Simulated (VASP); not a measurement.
AgI:

```
I Ag
1.0
     4.49630    0.00000    0.00000
    -2.24815    3.89391    0.00000
     0.00000    0.00000    7.36649
I Ag
2 2
Direct
  0.33333 0.66667 0.50000
  0.66667 0.33333 0.00000
  0.33333 0.66667 0.13000
  0.66667 0.33333 0.63000
```

Base run:

```yaml
Program: VASP 6.6.1
Functional: PBEsol
Potentials_or_basis: VASP PAW PBE potentials, release 64 (I, Ag)
Cutoff: 500 eV
k_mesh: 7 × 7 × 4
Occupations: fermi-dirac, width 0.05 eV
Spin: no spin polarisation
```

Its results: band gap on the k mesh 1.24 eV; pressure 1.5 GPa; largest force 0.101 eV/Å.

The run is repeated on the same cell with these changes: functional from PBEsol to LDA; potentials or basis from VASP PAW PBE potentials, release 64 (I, Ag) to VASP PAW LDA potentials, release 64 (I, Ag). What comes out?

Band gap on the k mesh 1.13 eV; pressure -0.3 GPa; largest force 0.099 eV/Å.

Caveats: spin-orbit coupling is left out, which moves the levels of the heavy elements; the PAW data sets were made with another functional, which shifts forces and pressure a little (at least some runs).

Wall time of the runs with 4 atoms in the input: PBEsol single point, 76 s; LDA single point, 89 s. They ran on one MPI rank of Intel Xeon 8259CL. Launch command: `mpirun -np 1 vasp_std > vasp.out`. Each time covers all that its run computed. The hosts were shared with other jobs, which can slow a run.
